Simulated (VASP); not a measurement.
# HfPdSe4 (I422) in VASP: relaxation of cell and atoms with PBE

Aim: the relaxation of cell and atoms of HfPdSe4 with PBE.

Program: VASP 6.6.1. These are calculated values, not measurements. Logs are shortened: lines on timing, memory, paths and dates and some standing lists are left out, and cuts for length are marked.

### Step 1. The cell of the first run

Symmetry: I422, No. 97, tetragonal system. Conventional cell: a = 6.172 Å, b = 6.172 Å, c = 6.337 Å, α = 90.00°, β = 90.00°, γ = 90.00°. Within 3.7 Å of Hf (site symmetry 422) lie 8 Se at 2.79 Å and 2 Pd at 3.17 Å. Pd (site symmetry 422) has 8 Se at 2.79 Å and 2 Hf at 3.17 Å within 3.7 Å. Within 3.8 Å of Se (site symmetry 2) lie 2 Hf at 2.79 Å and 2 Pd at 2.79 Å and 11 Se at 2.95 to 3.79 Å.

The cell was generated, and may not be a known phase.

### Step 2. Relaxation of cell and atoms, PBE

INCAR reads:

```
SYSTEM = HfPdSe4
PREC     = Accurate       ! precision mode
ENCUT    = 500            ! plane-wave cutoff, eV
EDIFF    = 1E-7           ! SCF threshold, eV
ISMEAR   = 0              ! smearing method
SIGMA    = 0.1            ! smearing width, eV
LREAL    = .FALSE.        ! projectors in reciprocal space
LASPH    = .TRUE.         ! aspherical terms in the spheres
NELM     = 120            ! most SCF steps
ALGO     = Normal         ! electronic algorithm
ISIF     = 3              ! what is computed and relaxed
LWAVE    = .FALSE.        ! write WAVECAR
LCHARG   = .FALSE.        ! write CHGCAR
GGA      = PE             ! functional
IBRION   = 2              ! ionic algorithm
NSW      = 100            ! ionic steps
EDIFFG   = -0.01          ! ionic threshold
GGA_COMPAT= .FALSE.      
NELMIN   = 4
```

KPOINTS reads:

```
regular mesh
0
G
  8 8 8
  0 0 0
```

POSCAR reads:

```
HfPdSe4
1.0
   -3.0857877099      3.0857877099      3.1683128244
    3.0857877099     -3.0857877099      3.1683128244
    3.0857877099      3.0857877099     -3.1683128244
Hf Pd Se
1 1 4
Direct
    0.5000000000      0.5000000000      0.0000000000
    0.0000000000      0.0000000000      0.0000000000
    0.9191040815      0.4191040815      0.8382081631
    0.5808959185      0.0808959185      0.1617918369
    0.0808959185      0.9191040815      0.5000000000
    0.4191040815      0.5808959185      0.5000000000
```

Potentials or basis: VASP PAW PBE potentials, release 64 (Hf_pv, Pd, Se).

Command:

```sh
$ cat potpaw_PBE.64/Hf_pv/POTCAR potpaw_PBE.64/Pd/POTCAR potpaw_PBE.64/Se/POTCAR > POTCAR
$ mpirun -np 1 vasp_std > vasp.out
```

OUTCAR:

```text
SYSTEM = HfPdSe4
   PREC = Accurate
   ENCUT = 500
   EDIFF = 1E-7
   ISMEAR = 0
   LREAL = .FALSE.
   LASPH = .TRUE.
   NELM = 120
   ISIF = 3
   GGA = PE
   IBRION = 2
   NSW = 100
   EDIFFG = -0.01
   NELMIN = 4

 ion  position               nearest neighbor table
   1  0.500  0.500  0.000-   3 2.79   4 2.79   5 2.79   6 2.79   6 2.79   5 2.79   4 2.79   3 2.79
                             2 3.17   2 3.17
   2  0.000  0.000  0.000-   3 2.79   4 2.79   6 2.79   5 2.79   5 2.79   6 2.79   3 2.79   4 2.79
                             1 3.17   1 3.17
   3  0.919  0.419  0.838-   1 2.79   2 2.79   1 2.79   2 2.79
   4  0.581  0.081  0.162-   1 2.79   2 2.79   1 2.79   2 2.79
   5  0.081  0.919  0.500-   1 2.79   2 2.79   2 2.79   1 2.79
   6  0.419  0.581  0.500-   2 2.79   1 2.79   1 2.79   2 2.79

  LATTYP: Found a body centered tetragonal cell.
 ALAT       =     6.1715754198
 C/A-ratio  =     1.0267436137

  Lattice vectors:

 A1 = (  -3.0857877099,   3.0857877099,   3.1683128244)
 A2 = (   3.0857877099,  -3.0857877099,   3.1683128244)
 A3 = (   3.0857877099,   3.0857877099,  -3.1683128244)

Analysis of symmetry for initial positions (statically):
=====================================================================
 Subroutine PRICEL returns:
 Original cell was already a primitive cell.

 Routine SETGRP: Setting up the symmetry group for a
 body centered tetragonal supercell.

 Subroutine GETGRP returns: Found  8 space group operations
 (whereof  8 operations were pure point group operations)
 out of a pool of 16 trial point group operations.

The static configuration has the point symmetry D_4 .

Analysis of symmetry for dynamics (positions and initial velocities):
=====================================================================
 Subroutine PRICEL returns:
 Original cell was already a primitive cell.

 Routine SETGRP: Setting up the symmetry group for a
 body centered tetragonal supercell.

 Subroutine GETGRP returns: Found  8 space group operations
 (whereof  8 operations were pure point group operations)
 out of a pool of 16 trial point group operations.

The dynamic configuration has the point symmetry D_4 .

 Subroutine INISYM returns: Found  8 space group operations
 (whereof  8 operations are pure point group operations),
 and found     1 'primitive' translations

----------------------------------------------------------------------------------------

                                     Primitive cell

  volume of cell :     120.6758

  direct lattice vectors                    reciprocal lattice vectors
    -3.085787710  3.085787710  3.168312824     0.000000000  0.162033181  0.157812700
     3.085787710 -3.085787710  3.168312824     0.162033181  0.000000000  0.157812700
     3.085787710  3.085787710 -3.168312824     0.162033181  0.162033181  0.000000000

  length of vectors
     5.392807964  5.392807964  5.392807964     0.226184880  0.226184880  0.229149523

  position of ions in fractional coordinates (direct lattice)
     0.500000000  0.500000000  0.000000000
     0.000000000  0.000000000  0.000000000
     0.919104082  0.419104082  0.838208163
     0.580895918  0.080895918  0.161791837
     0.080895918  0.919104082  0.500000000
     0.419104082  0.580895918  0.500000000

  ion indices of the primitive-cell ions
   primitive index   ion index
                 1           1
                 2           2
                 3           3
                 4           4
                 5           5
                 6           6

----------------------------------------------------------------------------------------

 KPOINTS: regular mesh

Automatic generation of k-mesh.
 Grid dimensions read from file:
 generate k-points for:    8    8    8

 Generating k-lattice:

  Cartesian coordinates                     Fractional coordinates (reciprocal lattice)
     0.000000000  0.020254148  0.019726587     0.125000000  0.000000000  0.000000000
     0.020254148  0.000000000  0.019726587     0.000000000  0.125000000  0.000000000
     0.020254148  0.020254148  0.000000000     0.000000000  0.000000000  0.125000000

  Length of vectors
     0.028273110  0.028273110  0.028643690

  Shift w.r.t. Gamma in fractional coordinates (k-lattice)
     0.000000000  0.000000000  0.000000000

 Subroutine IBZKPT returns following result:
 ===========================================

 Found     59 irreducible k-points:

 Following reciprocal coordinates:
            Coordinates               Weight
  0.000000  0.000000  0.000000      1.000000
  0.125000 -0.000000  0.000000      8.000000
  0.250000 -0.000000  0.000000      8.000000
  0.375000  0.000000  0.000000      8.000000
  0.500000 -0.000000  0.000000      4.000000
  0.125000  0.125000  0.000000      8.000000
[... 16 lines left out ...]
  0.250000  0.125000  0.125000     16.000000
  0.375000  0.125000  0.125000      8.000000
 [... further k-points ...]
   k-points           NKPTS =     59   k-points in BZ     NKDIM =     59   number of bands    NBANDS=     26
   number of dos      NEDOS =    301   number of ions     NIONS =      6
   total plane-waves  NPLWV =  64000
   dimension x,y,z NGX =    40 NGY =   40 NGZ =   40
   dimension x,y,z NGXF=    80 NGYF=   80 NGZF=   80
   ions per type =               1   1   4
   NGX,Y,Z   is equivalent  to a cutoff of  12.33, 12.33, 12.33 a.u.
   NGXF,Y,Z  is equivalent  to a cutoff of  24.66, 24.66, 24.66 a.u.
 SYSTEM =  HfPdSe4
   PREC   = accura    normal or accurate (medium, high low for compatibility)
   ISTART =      0    job   : 0-new  1-cont  2-samecut
   ICHARG =      2    charge: 1-file 2-atom 10-const
   ISPIN  =      1    spin polarized calculation?
   LNONCOLLINEAR =      F non collinear calculations
   LSORBIT =      F    spin-orbit coupling
   LASPH  =      T    aspherical Exc in radial PAW
   ENCUT  =  500.0 eV  36.75 Ry    6.06 a.u.   9.83  9.83  9.83*2*pi/ulx,y,z
   NELM   =    120;   NELMIN=  4; NELMDL= -5     # of ELM steps
   EDIFF  = 0.1E-06   stopping-criterion for ELM
   LREAL  =      F    real-space projection
   EDIFFG = -.1E-01   stopping-criterion for IOM
   NSW    =    100    number of steps for IOM
   IBRION =      2    ionic relax: 0-MD 1-quasi-New 2-CG
   NFREE  =      1    steps in history (QN), initial steepest desc. (CG)
   ISIF   =      3    stress and relaxation
   ISYM   =      2    0-nonsym 1-usesym 2-fastsym
   POTIM  = 0.5000    time-step for ionic-motion
   TEBEG  =    0.0;   TEEND  =   0.0 temperature during run
   PSTRESS=    0.0 pullay stress
   NELECT =      44.0000    total number of electrons
   NUPDOWN=      -1.0000    fix difference up-down
   EMIN   =  10.00;   EMAX   =-10.00  energy-range for DOS
   EFERMI =   0.00;   METHOD = LEGACY
   ISMEAR =     0;   SIGMA  =   0.10  broadening in eV -4-tet -1-fermi 0-gaus
   EFERMI_NEDOS =   21; number of points for ismear=-14 and -15
   IALGO  =     38    algorithm
   IMIX   =      4    mixing-type and parameters
     AMIX     =   0.40;   BMIX     =  1.00
     AMIX_MAG =   1.60;   BMIX_MAG =  1.00
  volume/ion in A,a.u.               =      20.11       135.73
  Fermi-wavevector in a.u.,A,eV,Ry     =   1.169551  2.210130 18.610710  1.367849
  Thomas-Fermi vector in A             =   2.306022
   LORBIT       =      0    0 simple, 1 ext, 2 COOP (PROOUT), +10 PAW based schemes
   GGA     = PE    functional components
   LHFCALC =     F    Hartree Fock is set to
   AEXX    =    0.0000 exact exchange contribution
   IVDW    =     0    specifies the selected vdW correction
   LEPSILON=     F    determine dielectric tensor
   LRPA    =     F    only Hartree local field effects (RPA)
 conjugate gradient relaxation of ions
 non-spin polarized calculation
 Gauss-broadening in eV      SIGMA  =   0.10
  energy-cutoff  :      500.00
  volume of cell :      120.68
 maximum number of plane-waves:      3086
   NGX = 19   NGY = 19   NGZ = 19

--------------------------------------- Ionic step        1  -------------------------------------------

 number of electron      44.0000007 magnetization

 Free energy of the ion-electron system (eV)
  ---------------------------------------------------
  ext. energy  EPLUGINS =         0.00000000
  ---------------------------------------------------
  free energy    TOTEN  =       -31.78132285 eV

  energy without entropy =      -31.76109021  energy(sigma->0) =      -31.77120653

------------------------ aborting loop because EDIFF is reached ----------------------------------------

  FORCE on cell =-STRESS in cart. coord.  units (eV):
  Direction    XX          YY          ZZ          XY          YZ          ZX
  --------------------------------------------------------------------------------------
  -------------------------------------------------------------------------------------
  Total       -0.0721490     -0.0721490     -0.2836279      0.0000000     -0.0000000      0.0000000
  in kB       -0.9579007     -0.9579007     -3.7656453      0.0000000     -0.0000000      0.0000000
  external PRESSURE =      -1.8938156 kB  Pullay stress =       0.0000000 kB
[... 105 lines left out ...]
  energy  without entropy=      -31.7615042554  energy(sigma->0) =      -31.77157194

--------------------------------------- Ionic step        4  -------------------------------------------

 number of electron      44.0000006 magnetization

 Free energy of the ion-electron system (eV)
  ---------------------------------------------------
  ext. energy  EPLUGINS =         0.00000000
  ---------------------------------------------------
  free energy    TOTEN  =       -31.78176707 eV

  energy without entropy =      -31.76166217  energy(sigma->0) =      -31.77171462

 E-fermi :   6.0039     XC(G=0): -10.8357

 val. band max:        5.9857103148   @ k =  -0.1250  -0.2500   0.1250
 cond. band min:       6.0223325505   @ k =   0.1250   0.1250   0.1250
 fundamental gap:      0.0366222358
 Fermi energy:         6.0039014535

 k-point     1 :       0.0000    0.0000    0.0000
  band No.  band energies     occupation
      1     -25.8249      2.00000
      2     -25.7928      2.00000
      3     -25.7928      2.00000
      4      -9.1518      2.00000
      5      -6.7225      2.00000
      6      -6.6619      2.00000
[... 685 lines left out ...]
     25       7.4974      0.00000
     26       7.8027      0.00000

 [... further k-points ...]

------------------------ aborting loop because EDIFF is reached ----------------------------------------

  FORCE on cell =-STRESS in cart. coord.  units (eV):
  Direction    XX          YY          ZZ          XY          YZ          ZX
  --------------------------------------------------------------------------------------
  -------------------------------------------------------------------------------------
  Total        0.0361636      0.0361636      0.0024326      0.0000000      0.0000000      0.0000000
  in kB        0.4812092      0.4812092      0.0323696      0.0000000      0.0000000      0.0000000
  external PRESSURE =       0.3315960 kB  Pullay stress =       0.0000000 kB
[... 21 lines left out ...]
  FREE ENERGIE OF THE ION-ELECTRON SYSTEM (eV)
  ---------------------------------------------------
  free  energy   TOTEN  =       -31.7817670727 eV

  energy  without entropy=      -31.7616621736  energy(sigma->0) =      -31.77171462

 reached required accuracy - stopping structural energy minimisation
```

It took 5.8 min on 1 thread of Oxide Virtual Turin-like, shared host; peak memory 0.34 GiB.

What came out:

```
Free energy                           : -31.7818 eV
Relaxed volume                        : 20.07 Å³/atom
Relaxed cell                          : a = 5.389 Å, b = 5.389 Å, c = 5.389 Å, α = 110.12°, β = 110.12°, γ = 108.19°
Space group after relaxing (to 0.1 Å) : I422 (No. 97)
Energy gained by relaxing             : 0.1 meV/atom
Ionic steps                           : 4
Pressure after relaxing               : 0.0 GPa
Largest force after relaxing          : 0.009 eV/Å
Band gap on the k mesh                : zero (bands 22 and 23 overlap by 1.29 eV)
```

Forces on the atoms (eV/Å):
```
Hf   0.000  0.000  0.000
Pd   0.000  0.000  0.000
Se   0.006  0.006  0.000
Se  -0.006 -0.006  0.000
Se   0.006 -0.006  0.000
Se  -0.006  0.006  0.000
```

The path:
| step | energy change (eV) | largest force (eV/Å) | pressure (GPa) | volume (Å³) |
| --- | --- | --- | --- | --- |
| 1 | 0.0000 | 0.0185 | -0.19 | 120.68 |
| 2 | -0.0003 | 0.0087 | 0.15 | 120.26 |
| 3 | -0.0003 | 0.0108 | 0.08 | 120.35 |
| 4 | -0.0004 | 0.0088 | 0.03 | 120.41 |

Final structure:
```
Hf Pd Se
1.0
    -3.08635    3.08635    3.16009
     3.08635   -3.08635    3.16009
     3.08635    3.08635   -3.16009
Hf Pd Se
1 1 4
Direct
  0.50000 0.50000 0.00000
  0.00000 0.00000 0.00000
  0.91927 0.41927 0.83854
  0.58073 0.08073 0.16146
  0.08073 0.91927 0.50000
  0.41927 0.58073 0.50000
```

Caveat: spin-orbit coupling is left out, which moves the levels of the heavy elements.

The gap in the log of VASP goes by the Fermi energy; the results here count the filled bands.